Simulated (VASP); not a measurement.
The system is ScAlN2.

```
Sc Al N
1.0
     3.93050    0.00000    0.00000
     0.00000    3.93050    0.00000
     0.00000    0.00000    3.35975
Sc Al N
1 1 2
Direct
  0.50000 0.50000 0.50000
  0.00000 0.00000 0.00000
  0.00000 0.50000 0.00000
  0.50000 0.00000 0.00000
```

The cell was generated, and may not be a known phase.

- Program: VASP 6.6.1
- Task: relaxation of cell and atoms
- Functional: PBE
- Potentials or basis: VASP PAW PBE potentials, release 64 (Sc_sv, Al, N)
- Cutoff: 600 eV
- k mesh: 4 × 4 × 4
- Occupations: gaussian, width 0.15 eV
- Spin: no spin polarisation

At the start: pressure -20.3 GPa; volume 12.98 Å³/atom.

Problem. How do energy, volume and symmetry change on relaxing?

Solution. Over 5 steps the energy falls by 159.8 meV/atom and the volume is 10.87 Å³/atom (-16.2 %); space group P4/mmm (No. 123, to 0.1 Å) before and after.

Step by step:
```csv
step,energy change (eV),largest force (eV/Å),pressure (GPa),volume (Å³)
1,0.0000,0.0000,-20.27,51.90
2,-0.3719,0.0000,19.18,40.52
3,-0.5640,0.0000,0.53,44.21
4,-0.6384,0.0000,0.41,43.40
5,-0.6393,0.0000,0.39,43.48
```

Final structure:
```
Sc Al N
1.0
     3.77694    0.00000    0.00000
     0.00000    3.77694    0.00000
     0.00000    0.00000    3.04775
Sc Al N
1 1 2
Direct
  0.50000 0.50000 0.50000
  0.00000 0.00000 0.00000
  0.00000 0.50000 0.00000
  0.50000 0.00000 0.00000
```

Caveat: the k points lie up to 0.52 Å⁻¹ apart in the final cell, too coarse for converged energies and pressures of a metal; the volume moved by over 15 % at a fixed basis, so the end points are rough.

The PBE cell relaxation behind this (4 atoms in its input) took 40 s (wall time) on one MPI rank of Intel Xeon 8481C. Command: `mpirun -np 1 vasp_std > vasp.out`. The host was shared with other jobs, which can slow a run.
